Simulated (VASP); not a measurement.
# Ba2C3 (R-3m) in VASP: single point with PBE

Aim: the single point of Ba2C3 with PBE.

All numbers are computed with VASP 6.6.1; they aren't measurements. Logs are shortened: lines on timing, memory, paths and dates and some standing lists are left out, and cuts for length are marked.

### Step 1. The cell of the first run

It takes space group R-3m (No. 166, trigonal). Conventional cell: a = 3.610 Å, b = 3.610 Å, c = 24.539 Å, α = 90.00°, β = 90.00°, γ = 120.00°. Ba (site symmetry 3m) has 9 C at 2.84 to 3.15 Å and 6 Ba at 3.61 Å within 3.7 Å. Within 3.7 Å of C (site symmetry -3m) lie 6 Ba at 2.84 Å and 6 C at 3.61 Å. C (site symmetry 3m) has 3 C at 2.12 Å and 3 Ba at 2.87 Å within 2.9 Å.

### Step 2. Single point, PBE, collinear spin

INCAR

```
SYSTEM = Ba2C3
ALGO     = Normal         ! electronic algorithm
EDIFF    = 1E-6           ! SCF threshold, eV
ENCUT    = 520            ! plane-wave cutoff, eV
GGA      = PE             ! functional
ISIF     = 2              ! what is computed and relaxed
ISMEAR   = 0              ! smearing method
ISPIN    = 2              ! spin polarisation
LASPH    = .True.         ! aspherical terms in the spheres
LCHARG   = .False.        ! write CHGCAR
LORBIT   = 11             ! projections on sites
LREAL    = .False.        ! projectors in reciprocal space
LWAVE    = .False.        ! write WAVECAR
MAGMOM   = 0 0 -1.13 1.21 1.21 ! initial moments
NBANDS   = 28             ! bands
NELM     = 150            ! most SCF steps
PREC     = Accurate       ! precision mode
SIGMA    = 0.1            ! smearing width, eV
```

KPOINTS

```
k-points
0
Gamma
  6 6 6
  0 0 0
```

POSCAR

```
Ba2C3
1.0
    1.8052251976      1.0422472538      8.1795060968
   -1.8052251976      1.0422472538      8.1795060968
    0.0000000000     -2.0844945076      8.1795060968
Ba C
2 3
Direct
    0.4118151983      0.4118151983      0.4118151983
    0.5881848017      0.5881848017      0.5881848017
    0.0000000000      0.0000000000      0.0000000000
    0.1587093827      0.1587093827      0.1587093827
    0.8412906173      0.8412906173      0.8412906173
```

Potentials or basis: VASP PAW PBE potentials, release 64 (Ba_sv, C).

The run is started by

```
$ cat potpaw_PBE.64/Ba_sv/POTCAR potpaw_PBE.64/C/POTCAR > POTCAR
$ mpirun -np 1 vasp_std > vasp.out
```

OUTCAR:

```text
SYSTEM = Ba2C3
   EDIFF = 1E-6
   ENCUT = 520
   GGA = PE
   ISIF = 2
   ISMEAR = 0
   ISPIN = 2
   LASPH = .True.
   LORBIT = 11
   LREAL = .False.
   NELM = 150
   PREC = Accurate

 ion  position               nearest neighbor table
   1  0.412  0.412  0.412-   3 2.84   3 2.84   3 2.84   4 2.87   4 2.87   4 2.87   5 3.15   5 3.15
                             5 3.15   2 4.33   2 4.38   2 4.38   2 4.38
   2  0.588  0.588  0.588-   3 2.84   3 2.84   3 2.84   5 2.87   5 2.87   5 2.87   4 3.15   4 3.15
                             4 3.15   1 4.33   1 4.38   1 4.38   1 4.38
   3  0.000  0.000  0.000-   2 2.84   2 2.84   1 2.84   1 2.84   2 2.84   1 2.84
   4  0.159  0.159  0.159-   1 2.87   1 2.87   1 2.87   2 3.15   2 3.15   2 3.15
   5  0.841  0.841  0.841-   2 2.87   2 2.87   2 2.87   1 3.15   1 3.15   1 3.15

  LATTYP: Found a trigonal (rhomboedric) cell.
 ALAT       =     8.4409381789
 COS(alpha) =     0.9085231228

  Lattice vectors:

 A1 = (   1.8052251976,   1.0422472538,   8.1795060968)
 A2 = (  -1.8052251976,   1.0422472538,   8.1795060968)
 A3 = (   0.0000000000,  -2.0844945076,   8.1795060968)

Analysis of symmetry for initial positions (statically):
=====================================================================
 Subroutine PRICEL returns:
 Original cell was already a primitive cell.

 Routine SETGRP: Setting up the symmetry group for a
 trigonal (rhombohedral) supercell.

 Subroutine GETGRP returns: Found 12 space group operations
 (whereof 12 operations were pure point group operations)
 out of a pool of 12 trial point group operations.

The static configuration has the point symmetry D_3d.

Analysis of symmetry for dynamics (positions and initial velocities):
=====================================================================
 Subroutine PRICEL returns:
 Original cell was already a primitive cell.

 Routine SETGRP: Setting up the symmetry group for a
 trigonal (rhombohedral) supercell.

 Subroutine GETGRP returns: Found 12 space group operations
 (whereof 12 operations were pure point group operations)
 out of a pool of 12 trial point group operations.

The dynamic configuration has the point symmetry D_3d.

Analysis of structural, dynamic, and magnetic symmetry:
=====================================================================
 Subroutine PRICEL returns:
 Original cell was already a primitive cell.

 Routine SETGRP: Setting up the symmetry group for a
 trigonal (rhombohedral) supercell.

 Subroutine GETGRP returns: Found 12 space group operations
 (whereof 12 operations were pure point group operations)
 out of a pool of 12 trial point group operations.

The overall configuration has the point symmetry D_3d.

 Subroutine INISYM returns: Found 12 space group operations
 (whereof 12 operations are pure point group operations),
 and found     1 'primitive' translations

----------------------------------------------------------------------------------------

                                     Primitive cell

  volume of cell :      92.3380

  direct lattice vectors                    reciprocal lattice vectors
     1.805225198  1.042247254  8.179506097     0.276973754  0.159910871  0.040752257
    -1.805225198  1.042247254  8.179506097    -0.276973754  0.159910871  0.040752257
     0.000000000 -2.084494508  8.179506097     0.000000000 -0.319821743  0.040752257

  length of vectors
     8.440938179  8.440938179  8.440938179     0.322407651  0.322407651  0.322407651

  position of ions in fractional coordinates (direct lattice)
     0.411815198  0.411815198  0.411815198
     0.588184802  0.588184802  0.588184802
     0.000000000  0.000000000  0.000000000
     0.158709383  0.158709383  0.158709383
     0.841290617  0.841290617  0.841290617

  ion indices of the primitive-cell ions
   primitive index   ion index
                 1           1
                 2           2
                 3           3
                 4           4
                 5           5

----------------------------------------------------------------------------------------

 KPOINTS: k-points
[... 27 lines left out ...]
  0.333333  0.000000  0.000000      6.000000
  0.500000  0.000000  0.000000      3.000000
  0.166667  0.166667  0.000000      6.000000
  0.333333  0.166667  0.000000     12.000000
[... 16 lines left out ...]
  0.500000  0.500000  0.166667      6.000000
 -0.333333  0.500000  0.166667     12.000000
 [... further k-points ...]
   k-points           NKPTS =     32   k-points in BZ     NKDIM =     32   number of bands    NBANDS=     28
   number of dos      NEDOS =    301   number of ions     NIONS =      5
   total plane-waves  NPLWV = 262144
   dimension x,y,z NGX =    64 NGY =   64 NGZ =   64
   dimension x,y,z NGXF=   128 NGYF=  128 NGZF=  128
   ions per type =               2   3
   NGX,Y,Z   is equivalent  to a cutoff of  12.60, 12.60, 12.60 a.u.
   NGXF,Y,Z  is equivalent  to a cutoff of  25.21, 25.21, 25.21 a.u.
 SYSTEM =  Ba2C3
   PREC   = accura    normal or accurate (medium, high low for compatibility)
   ISTART =      0    job   : 0-new  1-cont  2-samecut
   ICHARG =      2    charge: 1-file 2-atom 10-const
   ISPIN  =      2    spin polarized calculation?
   LNONCOLLINEAR =      F non collinear calculations
   LSORBIT =      F    spin-orbit coupling
   LASPH  =      T    aspherical Exc in radial PAW
   ENCUT  =  520.0 eV  38.22 Ry    6.18 a.u.  15.69 15.69 15.69*2*pi/ulx,y,z
   NELM   =    150;   NELMIN=  2; NELMDL= -5     # of ELM steps
   EDIFF  = 0.1E-05   stopping-criterion for ELM
   LREAL  =      F    real-space projection
   EDIFFG = 0.1E-04   stopping-criterion for IOM
   NSW    =      0    number of steps for IOM
   IBRION =     -1    ionic relax: 0-MD 1-quasi-New 2-CG
   NFREE  =      0    steps in history (QN), initial steepest desc. (CG)
   ISIF   =      2    stress and relaxation
   ISYM   =      2    0-nonsym 1-usesym 2-fastsym
   POTIM  = 0.5000    time-step for ionic-motion
   TEBEG  =    0.0;   TEEND  =   0.0 temperature during run
   PSTRESS=    0.0 pullay stress
   NELECT =      32.0000    total number of electrons
   NUPDOWN=      -1.0000    fix difference up-down
   EMIN   =  10.00;   EMAX   =-10.00  energy-range for DOS
   EFERMI =   0.00;   METHOD = LEGACY
   ISMEAR =     0;   SIGMA  =   0.10  broadening in eV -4-tet -1-fermi 0-gaus
   EFERMI_NEDOS =   21; number of points for ismear=-14 and -15
   IALGO  =     38    algorithm
   IMIX   =      4    mixing-type and parameters
     AMIX     =   0.40;   BMIX     =  1.00
     AMIX_MAG =   1.60;   BMIX_MAG =  1.00
  volume/ion in A,a.u.               =      18.47       124.63
  Fermi-wavevector in a.u.,A,eV,Ry     =   1.149912  2.173019 17.990956  1.322298
  Thomas-Fermi vector in A             =   2.286579
   LORBIT       =     11    0 simple, 1 ext, 2 COOP (PROOUT), +10 PAW based schemes
   GGA     = PE    functional components
   LHFCALC =     F    Hartree Fock is set to
   AEXX    =    0.0000 exact exchange contribution
   IVDW    =     0    specifies the selected vdW correction
   LEPSILON=     F    determine dielectric tensor
   LRPA    =     F    only Hartree local field effects (RPA)
 spin polarized calculation
 Gauss-broadening in eV      SIGMA  =   0.10
  energy-cutoff  :      520.00
  volume of cell :       92.34
 maximum number of plane-waves:      2503
   NGX = 31   NGY = 31   NGZ = 31

 number of electron      31.9999999 magnetization       0.3413531

 number of electron      31.9999999 magnetization      -1.9766656

 Free energy of the ion-electron system (eV)
  ---------------------------------------------------
  ext. energy  EPLUGINS =         0.00000000
  ---------------------------------------------------
  free energy    TOTEN  =       -22.88973125 eV

  energy without entropy =      -22.87315566  energy(sigma->0) =      -22.88144345

 E-fermi :   3.6805     XC(G=0): -10.1896

 val. band max:        3.6669462811   @ k =   0.5000   0.1667   0.0000
 cond. band min:       3.6994589877   @ k =   0.1667   0.1667   0.0000
 fundamental gap:      0.0325127067
 Fermi energy:         3.6804609262

 spin component 1

 k-point     1 :       0.0000    0.0000    0.0000
  band No.  band energies     occupation
      1     -23.4064      1.00000
      2     -23.3494      1.00000
      3     -10.4725      1.00000
      4      -8.5813      1.00000
      5      -7.6107      1.00000
      6      -7.6107      1.00000
[... 733 lines left out ...]
     27      11.4803      0.00000
     28      11.9291      0.00000

 [... further k-points ...]

 spin component 2

 k-point     1 :       0.0000    0.0000    0.0000
  band No.  band energies     occupation
      1     -23.4586      1.00000
      2     -23.3971      1.00000
      3     -10.6363      1.00000
      4      -8.6667      1.00000
      5      -7.6651      1.00000
      6      -7.6651      1.00000
[... 733 lines left out ...]
     27      11.3354      0.00000
     28      11.5348      0.00000

 [... further k-points ...]

------------------------ aborting loop because EDIFF is reached ----------------------------------------

  FORCE on cell =-STRESS in cart. coord.  units (eV):
  Direction    XX          YY          ZZ          XY          YZ          ZX
  --------------------------------------------------------------------------------------
  -------------------------------------------------------------------------------------
  Total        1.0714820      1.0714820      0.9961293      0.0000000      0.0000000      0.0000000
  in kB       18.5915244     18.5915244     17.2840621      0.0000000      0.0000000      0.0000000
  external PRESSURE =      18.1557036 kB  Pullay stress =       0.0000000 kB

 VOLUME and BASIS-vectors are now :
 -----------------------------------------------------------------------------
  energy-cutoff  :      520.00
  volume of cell :       92.34
      direct lattice vectors                 reciprocal lattice vectors
     1.805225198  1.042247254  8.179506097     0.276973754  0.159910871  0.040752257
    -1.805225198  1.042247254  8.179506097    -0.276973754  0.159910871  0.040752257
     0.000000000 -2.084494508  8.179506097     0.000000000 -0.319821743  0.040752257

 POSITION                                       TOTAL-FORCE (eV/Angst)
 -----------------------------------------------------------------------------------
      0.00000      0.00000     10.10533         0.000000      0.000000     -0.055731
      0.00000      0.00000     14.43318         0.000000     -0.000000      0.055731
      0.00000      0.00000      0.00000         0.000000      0.000000      0.000000
      0.00000      0.00000      3.89449         0.000000      0.000000      0.089141
      0.00000      0.00000     20.64403         0.000000      0.000000     -0.089141
 -----------------------------------------------------------------------------------
    total drift:                                0.000000      0.000000     -0.000000

  FREE ENERGIE OF THE ION-ELECTRON SYSTEM (eV)
  ---------------------------------------------------
  free  energy   TOTEN  =       -22.8897312477 eV

  energy  without entropy=      -22.8731556595  energy(sigma->0) =      -22.88144345

 total charge

# of ion       s       p       d       tot
------------------------------------------
    1        2.029   5.578   0.510   8.117
    2        2.029   5.578   0.510   8.117
    3        0.944   1.254   0.000   2.198
    4        0.943   1.156   0.000   2.099
    5        0.943   1.156   0.000   2.099
--------------------------------------------------
tot          6.888  14.722   1.019  22.630

 magnetization (x)

# of ion       s       p       d       tot
------------------------------------------
    1       -0.002  -0.034  -0.047  -0.083
    2       -0.002  -0.034  -0.047  -0.083
    3       -0.033  -0.759   0.000  -0.792
    4        0.002  -0.027   0.000  -0.025
    5        0.002  -0.027   0.000  -0.025
--------------------------------------------------
tot         -0.034  -0.881  -0.095  -1.010
```

It took 7.9 min on 1 thread of AMD EPYC 9R45 (Zen 5), shared host; peak memory 0.74 GiB.

Results:

* Free energy: -22.8897 eV
* Pressure: 1.8 GPa
* Largest force: 0.089 eV/Å
* Band gap on the k mesh: zero (filled and empty bands overlap)
* Net moment: -1.98 μB per cell
* Site moments: Ba -0.08; C -0.79, -0.03 (each value once) μB
* Valence electrons inside the program's atomic spheres: Ba 8.12; C 2.20, 2.10 (each value once)

Forces in eV/Å, atoms in the order of the input:
```
Ba   0.000  0.000 -0.056
Ba   0.000  0.000  0.056
C    0.000  0.000  0.000
C    0.000  0.000  0.089
C    0.000  0.000 -0.089
```

Caveat: spin-orbit coupling is left out, which moves the levels of the heavy elements.

The gap in the log of VASP goes by the Fermi energy; the results here count the filled bands.